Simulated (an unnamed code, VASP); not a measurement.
**Two plane-wave programs on ZnSe**

POSCAR

```
ZnSe
1.0
    0.0000000000      2.8700000000      2.8700000000
    2.8700000000      0.0000000000      2.8700000000
    2.8700000000      2.8700000000      0.0000000000
Zn Se
1 1
Direct
    0.0060350202      0.0060350202      0.0060350202
    0.2500000000      0.2500000000      0.2500000000
```

INCAR.step1

```
  ALGO = Normal
  EDIFF = 1E-5
  ENCUT = 520
  GGA = PE
  ISIF = 2
  ISMEAR = -1
  LASPH = True
  LREAL = False
  LWAVE = True
  NBANDS = 16
  NELM = 100
  PREC = Accurate
  SIGMA = 0.05
```

The input INCAR.step2:

```
  ALGO = Normal
  EDIFF = 1E-6
  ENCUT = 520
  GGA = PE
  HFSCREEN = 0.2079
  ISIF = 2
  ISMEAR = -1
  ISTART = 1
  LASPH = True
  LCHARG = True
  LELF = True
  LHFCALC = True
  LREAL = False
  LVHAR = True
  LWAVE = False
  NBANDS = 16
  NELM = 100
  PREC = Accurate
  PRECFOCK = Normal
  SIGMA = 0.05
```

The input KPOINTS:

```
k-points
0
Gamma
  4 4 4
```

Input for the unnamed code:

```yaml
crystal:
  lattice:
    - [0.0, 2.87, 2.87]
    - [2.87, 0.0, 2.87]
    - [2.87, 2.87, 0.0]
  atoms:
    - { symbol: Zn, position: [0.0060350202, 0.0060350202, 0.0060350202] }
    - { symbol: Se, position: [0.25, 0.25, 0.25] }
kpoints:
  mp_grid: { grid: [4, 4, 4] }
hamiltonian:
  xc: hse06
  pseudopotentials: { kind: paw }
scf:
  occupations: { method: fermi_dirac, width: 0.05 }
output:
  forces: true
  stress: true
  eigenvalues: true
```

Alike in both runs: task single point; functional HSE06; k mesh 4 × 4 × 4; occupations fermi-dirac, width 0.05 eV; no spin polarisation.

```csv
,VASP,unnamed code
version,VASP 6.6.1,unnamed-code development build
potentials or method,"VASP PAW PBE potentials, release 64 (Zn, Se), cutoff 520 eV","plane waves, PAW datasets (generated soft set 1)"
valence electrons in the cell,18,28
```

|  | VASP | unnamed code | unnamed code less VASP |
| --- | --- | --- | --- |
| gap on the k mesh at the Fermi level (eV) | 2.21 | 2.22 | +0.008 |
| rms of the force components (eV/Å) | 0.199 | 0.197 | -0.0015 |

Atom by atom the forces differ by 0.002 eV/Å (rms over components). The functional is the same, so the differences come from potentials, cutoffs and numerics. VASP's potentials hold 18 valence electrons a cell and the unnamed code's 28, so a difference there can come from the potentials and not from the codes. The unnamed code's warnings: stress exchange threshold loose, stress scf threshold loose.

The k mesh is coarse, so the values compare programs but aren't converged.

The command was `mpirun -np 1 vasp_std > vasp.out`.
